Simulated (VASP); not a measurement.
Input of a VASP 6.6.1 run:

File INCAR:

```
SYSTEM = ZnF2
PREC = Accurate ; ENCUT = 600
EDIFF = 1E-6 ; ISMEAR = 0
SIGMA = 0.01 ; LREAL = .FALSE.
LASPH = .TRUE. ; NELM = 120
ALGO = Normal ; ISIF = 2
LWAVE = .FALSE. ; LCHARG = .TRUE.
GGA = PE ; LELF = .TRUE.
LVHAR = .TRUE. ; NBANDS = 20
GGA_COMPAT = .FALSE.
```

KPOINTS

```
regular mesh
0
G
  8 8 8
  0 0 0
```

Contents of POSCAR:

```
ZnF2
1.0
    0.0000000000      2.4750000000      2.4750000000
    2.4750000000      0.0000000000      2.4750000000
    2.4750000000      2.4750000000      0.0000000000
Zn F
1 2
Direct
    0.0000000000      0.0000000000      0.0000000000
    0.2500000000      0.2500000000      0.2500000000
    0.7500000000      0.7500000000      0.7500000000
```

Potentials or basis: VASP PAW PBE potentials, release 64 (Zn, F).

Command:

```bash
$ cat potpaw_PBE.64/Zn/POTCAR potpaw_PBE.64/F/POTCAR > POTCAR
$ mpirun -np 1 vasp_std > vasp.out
```

Q: Estimate the band gap on the k mesh.

A: 3.61 eV (least direct gap 4.27 eV).

Q: Predict the pressure.

A: 10.8 GPa.

Caveat: the cell stands under pressure. A k mesh can miss the band edges.

Run time: the PBE single point behind this (3 atoms in its input) took 31 s (wall time) on one MPI rank of Intel Xeon Platinum 8259CL (Skylake/Cascade Lake). The host was shared, so the time is rough.
